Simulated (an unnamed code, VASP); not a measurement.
## Two plane-wave programs on Ni

```
CELL_PARAMETERS angstrom
2.49523 0.00000 0.00000
-1.24761 2.16093 0.00000
0.00000 0.00000 4.04227
ATOMIC_POSITIONS crystal
Ni 0.33333 0.66667 0.25000
Ni 0.66667 0.33333 0.75000
```

Alike in both runs: task relaxation of cell and atoms; functional PBE; k mesh 17 × 17 × 10; occupations fermi-dirac, width 0.08 eV; collinear spin.

|  | VASP | unnamed code |
| --- | --- | --- |
| version | VASP 6.6.1 | unnamed code |
| potentials or method | VASP PAW PBE potentials, release 64 (Ni) | PAW with the unnamed code's default frozen-core files, scalar-relativistic |
| plane-wave cutoff (eV) | 600 | 420 |
| valence electrons in the cell | 20 | 36 |

VASP gave:

- net moment per atom (μB): 0.64
- size of the moment on the site where the two differ most (μB): 0.65
- relaxed volume (Å³/atom): 10.94
- relaxed length of the cell vector where the two differ most in proportion (Å): 4.077

Estimate the unnamed code's values.

net moment per atom (μB): 0.65; size of the moment on the site where the two differ most (μB): 0.69; relaxed volume (Å³/atom): 10.94; relaxed length of the cell vector where the two differ most in proportion (Å): 4.079.

Site moments also hang on the region over which each program counts them. VASP's potentials hold 20 valence electrons a cell and the unnamed code's 36, so a difference there can come from the potentials and not from the codes.

Cost of the runs:

|  | VASP | unnamed code |
| --- | --- | --- |
| wall time | not given | 73 s |
| run on | 1 core | 1 thread |
| processor | AMD EPYC 9R45 (Zen 5) | Arm Neoverse V1 |
| launch command | `mpirun -np 1 vasp_std > vasp.out` | `dft run input.yaml --threads 1 --pin off --max-ram 3072MiB --backend cpu --events-out ev --progress --plain --runs-dir out` |

Each time is that of a single run on a shared host, so it is rough. The unnamed code's time covers its whole relaxation, of 6 steps. The unnamed code was a development build. These times show the scale of the cost.
